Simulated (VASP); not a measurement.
# SnO (rocksalt type) (Fm-3m) in VASP: notebook

The runs below take SnO (rocksalt type) through electric field gradients, with PBE.

All numbers are computed with VASP 6.6.1; they aren't measurements. Logs are shortened: lines on timing, memory, paths and dates and some standing lists are left out, and cuts for length are marked.

## 1. The cell of the first run

Symmetry: Fm-3m, No. 225, cubic system. Conventional cell: a = 5.031 Å, b = 5.031 Å, c = 5.031 Å, α = 90.00°, β = 90.00°, γ = 90.00°. Within 3.3 Å of Sn (site symmetry m-3m) lie 6 O at 2.52 Å. Within 3.3 Å of O (site symmetry m-3m) lie 6 Sn at 2.52 Å.

## 2. Electric field gradients, PBE (volume scaled by 0.95)

INCAR reads:

```
PREC = Accurate
ENCUT = 520
EDIFF = 1E-8
ISMEAR = -1
SIGMA = 0.03
LREAL = F
LASPH = T
NELM = 80
ALGO = Normal
ISIF = 2
LWAVE = F
LCHARG = F
GGA = PE
LEFG = T
NBANDS = 17
```

KPOINTS reads:

```
Automatic mesh
0
Gamma
  14 14 14
```

POSCAR reads:

```
SnO
1.0
    0.0000000000      2.5156013100      2.5156013100
    2.5156013100      0.0000000000      2.5156013100
    2.5156013100      2.5156013100      0.0000000000
Sn O
1 1
Direct
    0.0000000000      0.0000000000      0.0000000000
    0.5000000000      0.5000000000      0.5000000000
```

Potentials or basis: VASP PAW PBE potentials, release 64 (Sn_d, O).

Run with:

```sh
$ cat potpaw_PBE.64/Sn_d/POTCAR potpaw_PBE.64/O/POTCAR > POTCAR
$ mpirun -np 1 vasp_std > vasp.out
```

OUTCAR:

```text
PREC = Accurate
   ENCUT = 520
   EDIFF = 1E-8
   ISMEAR = -1
   LREAL = F
   LASPH = T
   NELM = 80
   ISIF = 2
   GGA = PE

 ion  position               nearest neighbor table
   1  0.000  0.000  0.000-   2 2.52   2 2.52   2 2.52   2 2.52   2 2.52   2 2.52
   2  0.500  0.500  0.500-   1 2.52   1 2.52   1 2.52   1 2.52   1 2.52   1 2.52

  LATTYP: Found a face centered cubic cell.
 ALAT       =     5.0312026200

  Lattice vectors:

 A1 = (   0.0000000000,   2.5156013100,   2.5156013100)
 A2 = (   2.5156013100,   0.0000000000,   2.5156013100)
 A3 = (   2.5156013100,   2.5156013100,   0.0000000000)

Analysis of symmetry for initial positions (statically):
=====================================================================
 Subroutine PRICEL returns:
 Original cell was already a primitive cell.

 Routine SETGRP: Setting up the symmetry group for a
 face centered cubic supercell.

 Subroutine GETGRP returns: Found 48 space group operations
 (whereof 48 operations were pure point group operations)
 out of a pool of 48 trial point group operations.

The static configuration has the point symmetry O_h .

Analysis of symmetry for dynamics (positions and initial velocities):
=====================================================================
 Subroutine PRICEL returns:
 Original cell was already a primitive cell.

 Routine SETGRP: Setting up the symmetry group for a
 face centered cubic supercell.

 Subroutine GETGRP returns: Found 48 space group operations
 (whereof 48 operations were pure point group operations)
 out of a pool of 48 trial point group operations.

The dynamic configuration has the point symmetry O_h .

 Subroutine INISYM returns: Found 48 space group operations
 (whereof 48 operations are pure point group operations),
 and found     1 'primitive' translations

----------------------------------------------------------------------------------------

                                     Primitive cell

  volume of cell :      31.8387

  direct lattice vectors                    reciprocal lattice vectors
     0.000000000  2.515601310  2.515601310    -0.198759636  0.198759636  0.198759636
     2.515601310  0.000000000  2.515601310     0.198759636 -0.198759636  0.198759636
     2.515601310  2.515601310  0.000000000     0.198759636  0.198759636 -0.198759636

  length of vectors
     3.557597490  3.557597490  3.557597490     0.344261788  0.344261788  0.344261788

  position of ions in fractional coordinates (direct lattice)
     0.000000000  0.000000000  0.000000000
     0.500000000  0.500000000  0.500000000

  ion indices of the primitive-cell ions
   primitive index   ion index
                 1           1
                 2           2

----------------------------------------------------------------------------------------

 KPOINTS: Automatic mesh

Automatic generation of k-mesh.
 Grid dimensions read from file:
 generate k-points for:   14   14   14

 Generating k-lattice:

  Cartesian coordinates                     Fractional coordinates (reciprocal lattice)
    -0.014197117  0.014197117  0.014197117     0.071428571  0.000000000  0.000000000
     0.014197117 -0.014197117  0.014197117     0.000000000  0.071428571  0.000000000
     0.014197117  0.014197117 -0.014197117     0.000000000  0.000000000  0.071428571

  Length of vectors
     0.024590128  0.024590128  0.024590128

  Shift w.r.t. Gamma in fractional coordinates (k-lattice)
     0.000000000  0.000000000  0.000000000

 Subroutine IBZKPT returns following result:
 ===========================================

 Found    104 irreducible k-points:

 Following reciprocal coordinates:
            Coordinates               Weight
  0.000000  0.000000  0.000000      1.000000
  0.071429  0.000000  0.000000      8.000000
  0.142857  0.000000  0.000000      8.000000
  0.214286  0.000000  0.000000      8.000000
  0.285714  0.000000  0.000000      8.000000
  0.357143  0.000000  0.000000      8.000000
[... 16 lines left out ...]
  0.214286  0.142857  0.000000     24.000000
  0.285714  0.142857  0.000000     24.000000
 [... further k-points ...]
   k-points           NKPTS =    104   k-points in BZ     NKDIM =    104   number of bands    NBANDS=     17
   number of dos      NEDOS =    301   number of ions     NIONS =      2
   total plane-waves  NPLWV =  21952
   dimension x,y,z NGX =    28 NGY =   28 NGZ =   28
   dimension x,y,z NGXF=    56 NGYF=   56 NGZF=   56
   ions per type =               1   1
   NGX,Y,Z   is equivalent  to a cutoff of  13.08, 13.08, 13.08 a.u.
   NGXF,Y,Z  is equivalent  to a cutoff of  26.17, 26.17, 26.17 a.u.
 SYSTEM =  unknown system
   PREC   = accura    normal or accurate (medium, high low for compatibility)
   ISTART =      0    job   : 0-new  1-cont  2-samecut
   ICHARG =      2    charge: 1-file 2-atom 10-const
   ISPIN  =      1    spin polarized calculation?
   LNONCOLLINEAR =      F non collinear calculations
   LSORBIT =      F    spin-orbit coupling
   LASPH  =      T    aspherical Exc in radial PAW
   ENCUT  =  520.0 eV  38.22 Ry    6.18 a.u.   6.61  6.61  6.61*2*pi/ulx,y,z
   NELM   =     80;   NELMIN=  2; NELMDL= -5     # of ELM steps
   EDIFF  = 0.1E-07   stopping-criterion for ELM
   LREAL  =      F    real-space projection
   EDIFFG = 0.1E-06   stopping-criterion for IOM
   NSW    =      0    number of steps for IOM
   IBRION =     -1    ionic relax: 0-MD 1-quasi-New 2-CG
   NFREE  =      0    steps in history (QN), initial steepest desc. (CG)
   ISIF   =      2    stress and relaxation
   ISYM   =      2    0-nonsym 1-usesym 2-fastsym
   POTIM  = 0.5000    time-step for ionic-motion
   TEBEG  =    0.0;   TEEND  =   0.0 temperature during run
   PSTRESS=    0.0 pullay stress
   NELECT =      20.0000    total number of electrons
   NUPDOWN=      -1.0000    fix difference up-down
   EMIN   =  10.00;   EMAX   =-10.00  energy-range for DOS
   EFERMI =   0.00;   METHOD = LEGACY
   ISMEAR =    -1;   SIGMA  =   0.03  broadening in eV -4-tet -1-fermi 0-gaus
   EFERMI_NEDOS =   21; number of points for ismear=-14 and -15
   IALGO  =     38    algorithm
   IMIX   =      4    mixing-type and parameters
     AMIX     =   0.40;   BMIX     =  1.00
     AMIX_MAG =   1.60;   BMIX_MAG =  1.00
  volume/ion in A,a.u.               =      15.92       107.43
  Fermi-wavevector in a.u.,A,eV,Ry     =   1.402059  2.649508 26.745925  1.965770
  Thomas-Fermi vector in A             =   2.524859
   LORBIT       =      0    0 simple, 1 ext, 2 COOP (PROOUT), +10 PAW based schemes
   GGA     = PE    functional components
   LHFCALC =     F    Hartree Fock is set to
   AEXX    =    0.0000 exact exchange contribution
   IVDW    =     0    specifies the selected vdW correction
   LEPSILON=     F    determine dielectric tensor
   LRPA    =     F    only Hartree local field effects (RPA)
 non-spin polarized calculation
  energy-cutoff  :      520.00
  volume of cell :       31.84
 maximum number of plane-waves:       882
   NGX = 13   NGY = 13   NGZ = 13

 number of electron      20.0000002 magnetization

 Free energy of the ion-electron system (eV)
  ---------------------------------------------------
  ext. energy  EPLUGINS =         0.00000000
  ---------------------------------------------------
  free energy    TOTEN  =       -10.44536055 eV

  energy without entropy =      -10.44479502  energy(sigma->0) =      -10.44507778

 E-fermi :   8.3684     XC(G=0): -10.9761

 val. band max:        8.3280838090   @ k =  -0.4286   0.1429   0.0000
 cond. band min:       8.4102717288   @ k =  -0.4286   0.1429   0.0000
 fundamental gap:      0.0821879197
 Fermi energy:         8.3683889678

 k-point     1 :       0.0000    0.0000    0.0000
  band No.  band energies     occupation
      1     -13.3458      2.00000
      2     -13.3458      2.00000
      3     -13.3458      2.00000
      4     -13.2750      2.00000
      5     -13.2750      2.00000
      6     -10.7191      2.00000
[... 9 lines left out ...]
     16      18.3362      0.00000
     17      18.5133      0.00000

 k-point     2 :       0.0714    0.0000    0.0000
  band No.  band energies     occupation
      1     -13.3456      2.00000
      2     -13.3432      2.00000
      3     -13.3432      2.00000
      4     -13.2760      2.00000
      5     -13.2760      2.00000
      6     -10.6889      2.00000
[... 9 lines left out ...]
     16      18.5855      0.00000
     17      20.0349      0.00000

 k-point     3 :       0.1429    0.0000    0.0000
  band No.  band energies     occupation
      1     -13.3449      2.00000
      2     -13.3370      2.00000
      3     -13.3370      2.00000
      4     -13.2775      2.00000
      5     -13.2775      2.00000
      6     -10.6024      2.00000
[... 9 lines left out ...]
     16      19.1222      0.00000
     17      21.8145      0.00000

 k-point     4 :       0.2143    0.0000    0.0000
  band No.  band energies     occupation
      1     -13.3443      2.00000
      2     -13.3319      2.00000
      3     -13.3319      2.00000
      4     -13.2758      2.00000
      5     -13.2758      2.00000
      6     -10.4729      2.00000
[... 9 lines left out ...]
     16      19.7839      0.00000
     17      23.2757      0.00000

 k-point     5 :       0.2857    0.0000    0.0000
  band No.  band energies     occupation
      1     -13.3439      2.00000
      2     -13.3324      2.00000
      3     -13.3324      2.00000
      4     -13.2676      2.00000
      5     -13.2676      2.00000
      6     -10.3227      2.00000
[... 9 lines left out ...]
     16      20.5398      0.00000
     17      23.8223      0.00000

 k-point     6 :       0.3571    0.0000    0.0000
  band No.  band energies     occupation
      1     -13.3438      2.00000
      2     -13.3366      2.00000
      3     -13.3366      2.00000
      4     -13.2564      2.00000
      5     -13.2564      2.00000
      6     -10.1808      2.00000
[... 9 lines left out ...]
     16      21.3496      0.00000
     17      23.4806      0.00000
[... 281 lines left out ...]
 k-point    21 :      -0.0714    0.0714    0.0000
  band No.  band energies     occupation
      1     -13.3463      2.00000
      2     -13.3401      2.00000
      3     -13.3373      2.00000
      4     -13.2810      2.00000
      5     -13.2743      2.00000
      6     -10.6389      2.00000
[... 9 lines left out ...]
     16      19.3709      0.00000
     17      21.1949      0.00000

 k-point    22 :       0.1429    0.1429    0.0000
  band No.  band energies     occupation
      1     -13.3553      2.00000
      2     -13.3265      2.00000
      3     -13.3265      2.00000
      4     -13.3030      2.00000
      5     -13.2667      2.00000
      6     -10.5508      2.00000
[... 9 lines left out ...]
     16      20.6762      0.00000
     17      21.8706      0.00000

 k-point    23 :       0.2143    0.1429    0.0000
  band No.  band energies     occupation
      1     -13.3578      2.00000
      2     -13.3244      2.00000
      3     -13.3177      2.00000
      4     -13.3133      2.00000
      5     -13.2626      2.00000
      6     -10.4411      2.00000
[... 9 lines left out ...]
     16      21.4587      0.00000
     17      23.3660      0.00000

 k-point    24 :       0.2857    0.1429    0.0000
  band No.  band energies     occupation
      1     -13.3577      2.00000
      2     -13.3399      2.00000
      3     -13.3129      2.00000
      4     -13.3038      2.00000
      5     -13.2563      2.00000
      6     -10.2971      2.00000
[... 9 lines left out ...]
     16      22.0473      0.00000
     17      24.5100      0.00000

 [... further k-points ...]
[... 5 lines left out ...]
  --------------------------------------------------------------------------------------
  -------------------------------------------------------------------------------------
  Total        1.0483317      1.0483317      1.0483317      0.0000000      0.0000000     -0.0000000
  in kB       52.7538156     52.7538156     52.7538156      0.0000000      0.0000000     -0.0000000
  external PRESSURE =      52.7538156 kB  Pullay stress =       0.0000000 kB

 VOLUME and BASIS-vectors are now :
 -----------------------------------------------------------------------------
  energy-cutoff  :      520.00
  volume of cell :       31.84
      direct lattice vectors                 reciprocal lattice vectors
     0.000000000  2.515601310  2.515601310    -0.198759636  0.198759636  0.198759636
     2.515601310  0.000000000  2.515601310     0.198759636 -0.198759636  0.198759636
     2.515601310  2.515601310  0.000000000     0.198759636  0.198759636 -0.198759636

 POSITION                                       TOTAL-FORCE (eV/Angst)
 -----------------------------------------------------------------------------------
      0.00000      0.00000      0.00000        -0.000000      0.000000      0.000000
      2.51560      2.51560      2.51560         0.000000     -0.000000     -0.000000
 -----------------------------------------------------------------------------------
    total drift:                                0.000000      0.000000      0.000000

  FREE ENERGIE OF THE ION-ELECTRON SYSTEM (eV)
  ---------------------------------------------------
  free  energy   TOTEN  =       -10.4453605497 eV

  energy  without entropy=      -10.4447950190  energy(sigma->0) =      -10.44507778

 Electric field gradients (V/A^2)
---------------------------------------------------------------------
 ion       V_xx      V_yy      V_zz      V_xy      V_xz      V_yz
---------------------------------------------------------------------
   1       0.000    -0.000    -0.000     0.000     0.000     0.000
   2       0.000     0.000     0.000    -0.002    -0.002    -0.002
---------------------------------------------------------------------

 Electric field gradients after diagonalization (V/A^2)
 (convention: |V_zz| > |V_xx| > |V_yy|)
----------------------------------------------------------------------
 ion       V_xx      V_yy      V_zz     asymmetry (V_yy - V_xx)/ V_zz
----------------------------------------------------------------------
   1      -0.000    -0.000     0.000       0.000
   2       0.002     0.002    -0.004       0.000
----------------------------------------------------------------------

           NMR quadrupolar parameters

 Cq : quadrupolar parameter    Cq=e*Q*V_zz/h
 eta: asymmetry parameters     (V_yy - V_xx)/ V_zz
 Q  : nuclear electric quadrupole moment in mb (millibarn)
----------------------------------------------------------------------
 ion       Cq(MHz)       eta       Q (mb)
----------------------------------------------------------------------
   1       0.000       0.000       1.000
   2      -0.000       0.000       1.000
----------------------------------------------------------------------
```

It took 41 s on 1 thread of Intel Xeon 6975P-C (Granite Rapids), shared host; peak memory 0.19 GiB.

Results:

| Item | Value |
| --- | --- |
| Free energy | -10.4454 eV |
| Pressure | 5.3 GPa |
| Band gap on the k mesh | 0.08 eV, direct |

Levels at points of the mesh, in eV from the valence-band top:
```csv
k point,band 8,band 9,band 10,band 11,band 12,band 13
"(0.00, 0.00, 0.00)",-3.58,-3.58,-3.58,7.83,7.83,7.83
"(0.50, 0.00, 0.00)",-3.37,-3.37,-0.97,0.72,4.27,4.27
"(0.50, 0.50, 0.00)",-4.74,-4.71,-4.71,3.46,4.97,5.85
```

Caveat: without QUAD_EFG the Cq values of the log hold for a quadrupole moment of 1 mb, not for the nuclei; spin-orbit coupling is left out, which moves the levels of the heavy elements. A k mesh can miss the band edges.

[end of part 1 of 2]
